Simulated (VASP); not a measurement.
A run of VASP 6.6.1 is set up as follows.

Contents of INCAR:

```
SYSTEM = MnO
PREC     = Accurate       ! precision mode
ENCUT    = 1340           ! plane-wave cutoff, eV
EDIFF    = 1E-6           ! SCF threshold, eV
ISMEAR   = 0              ! smearing method
SIGMA    = 0.05           ! smearing width, eV
LREAL    = .FALSE.        ! projectors in reciprocal space
LASPH    = .TRUE.         ! aspherical terms in the spheres
NELM     = 200            ! most SCF steps
ALGO     = Normal         ! electronic algorithm
ISIF     = 2              ! what is computed and relaxed
LWAVE    = .FALSE.        ! write WAVECAR
LCHARG   = .TRUE.         ! write CHGCAR
ISPIN    = 2              ! spin polarisation
MAGMOM   = 5 0            ! initial moments
LORBIT   = 11             ! projections on sites
LMAXMIX  = 4              ! l up to which the mixer works
LDAU     = .TRUE.         ! DFT+U
LDAUTYPE = 2            
LDAUL    = 2 -1           ! shell
LDAUU    = 3.9 0          ! U, eV
LDAUJ    = 0 0          
LDAUPRINT= 1            
GGA      = PE             ! functional
LELF     = .TRUE.         ! ELF
LVHAR    = .TRUE.       
NBANDS   = 22             ! bands
GGA_COMPAT= .FALSE.
```

The input KPOINTS:

```
Automatic mesh
0
G
  10 10 10
  0 0 0
```

POSCAR

```
MnO
1.0
    0.0000000000      2.2220003343      2.2220003343
    2.2220003343      0.0000000000      2.2220003343
    2.2220003343      2.2220003343      0.0000000000
Mn O
1 1
Direct
    0.0000000000      0.0000000000      0.0000000000
    0.5000000000      0.5000000000      0.5000000000
```

Potentials or basis: VASP PAW PBE potentials, release 64 (Mn_sv, O_h).

The run is started by

```console
$ cat potpaw_PBE.64/Mn_sv/POTCAR potpaw_PBE.64/O_h/POTCAR > POTCAR
$ mpirun -np 1 vasp_std > vasp.out
```

(1) What does it give for the net moment?

(2) Predict the pressure.

(3) Predict the site moments.

Results:

(1) 5.00 μB per cell.

(2) 6.8 GPa.

(3) Mn +4.50; O +0.14 μB.

Caveat: the cell stands under pressure; a cell with one magnetic atom can't hold antiferromagnetic order, which such compounds often take.

Run time: the PBE+U single point behind this (2 atoms in its input) took 6.5 min of wall time on one MPI rank of AMD EPYC 7R43 (Zen 3). The host was shared with other jobs, which can slow a run.
